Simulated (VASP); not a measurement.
Wanted: the native input for a VASP 6.6.1 run.

| Property | Result |
| --- | --- |
| Task | single point |
| Functional | PBE |
| Potentials or basis | VASP PAW PBE potentials, release 64 (Zn, Sb, O) |
| Cutoff | 600 eV |
| k mesh | 4 × 4 × 4 |
| Occupations | gaussian, width 0.2 eV |
| Spin | no spin polarisation |
| Dipole correction | no |
| Further INCAR settings | ALGO = Normal; EDIFF = 1e-06; NBANDS = 36 |

The structure of Zn2SbO4 lies in POSCAR:

```
Zn2SbO4
1.0
   -2.7649068419      2.7649068419      2.9860391984
    2.7649068419     -2.7649068419      2.9860391984
    2.7649068419      2.7649068419     -2.9860391984
Zn Sb O
2 1 4
Direct
    0.7500000000      0.2500000000      0.5000000000
    0.2500000000      0.7500000000      0.5000000000
    0.5000000000      0.5000000000      0.0000000000
    0.5000000000      0.5000000000      0.5000000000
    0.0000000000      0.0000000000      0.5000000000
    0.5000000000      0.0000000000      0.0000000000
    0.0000000000      0.5000000000      0.0000000000
```

The cell was generated, and may not be a known phase.

One way to write it, as run:

INCAR

```
SYSTEM = Zn2SbO4
PREC = Accurate
ENCUT = 600
EDIFF = 1E-6
ISMEAR = 0
SIGMA = 0.2
LREAL = .FALSE.
LASPH = .TRUE.
NELM = 120
ALGO = Normal
ISIF = 2
LWAVE = .FALSE.
LCHARG = .FALSE.
GGA = PE
NBANDS = 36
GGA_COMPAT = .FALSE.
```

KPOINTS

```
Automatic mesh
0
G
  4 4 4
  0 0 0
```

Potentials or basis: VASP PAW PBE potentials, release 64 (Zn, Sb, O).

Run with:

```console
$ cat potpaw_PBE.64/Zn/POTCAR potpaw_PBE.64/Sb/POTCAR potpaw_PBE.64/O/POTCAR > POTCAR
$ mpirun -np 1 vasp_std > vasp.out
```

Results of the run:

```yaml
Pressure: -0.4 GPa
Band_gap_on_the_k_mesh: zero (an odd number of electrons rules out a gap without spin polarisation)
```

Caveat: the k points lie up to 0.39 Å⁻¹ apart, too coarse for converged energies and pressures of a metal; spin-orbit coupling is left out, which moves the levels of the heavy elements; an odd number of electrons without spin polarisation forces a metal; a magnetic or distorted state may lie lower.

Run time: 66 s on 1 thread of Intel(R) Xeon(R) Processor (Emerald Rapids), with other jobs on the host, peak memory 0.26 GiB.
